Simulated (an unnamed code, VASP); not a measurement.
## MoPd: VASP beside the unnamed code

File INCAR:

```
SYSTEM = MoPd
ALGO = Normal
EDIFF = 1E-6
ENCUT = 520
ISIF = 2
ISMEAR = -1
LASPH = .TRUE.
LCHARG = .TRUE.
LELF = .TRUE.
LREAL = .FALSE.
LVHAR = .TRUE.
LWAVE = .FALSE.
NBANDS = 19
NELM = 80
PREC = Accurate
SIGMA = 0.15
```

Contents of KPOINTS:

```
k-points
0
G
  8 8 4
  0 0 0
```

Contents of POSCAR:

```
MoPd
1.0
    2.7939000000      0.0000000000      0.0000000000
   -1.3969500000      2.4195800000      0.0000000000
    0.0000000000      0.0000000000      4.5663700000
Mo Pd
1 1
Direct
    0.6630700000      0.3289700000      0.5247000000
    0.3378300000      0.6529100000      0.0016800000
```

Input for the unnamed code:

```yaml
crystal:
  lattice:
    - [2.7939, 0.0, 0.0]
    - [-1.39695, 2.41958, 0.0]
    - [0.0, 0.0, 4.56637]
  atoms:
    - { symbol: Mo, position: [0.66307, 0.32897, 0.5247] }
    - { symbol: Pd, position: [0.33783, 0.65291, 0.00168] }
basis:
  ecutwfc: 540.0
  xc_grid: 2
kpoints:
  mp_grid:
    grid: [8, 8, 4]
hamiltonian:
  xc: lda
scf:
  convergence:
    dr2_threshold: 1.0e-09
  occupations:
    method: fermi_dirac
    width: 0.15
output:
  forces: true
  stress: true
```

Alike in both runs: task single point; functional LDA; k mesh 8 × 8 × 4; occupations fermi-dirac, width 0.15 eV; no spin polarisation.

|  | VASP | unnamed code |
| --- | --- | --- |
| version | VASP 6.6.1 | unnamed code |
| potentials or method | VASP PAW LDA potentials, release 64 (Mo_sv, Pd), cutoff 520 eV | plane waves, PAW |
| valence electrons in the cell | 24 | 32 |

|  | VASP | unnamed code | unnamed code less VASP |
| --- | --- | --- | --- |
| pressure (GPa) | -12.9 | -13.5 | -0.65 |
| traceless stress, the component that is largest in VASP (GPa) | 2.98 | 2.88 | -0.092 |
| rms of the force components (eV/Å) | 0.416 | 0.408 | -0.0078 |

LDA's correlation is that of Perdew and Zunger in VASP and of Perdew and Wang (1992) in the unnamed code. Atom by atom the forces differ by 0.008 eV/Å (rms over components). VASP's potentials hold 24 valence electrons a cell and the unnamed code's 32, so a difference there can come from the potentials and not from the codes. The unnamed code's warnings: stress scf threshold loose.
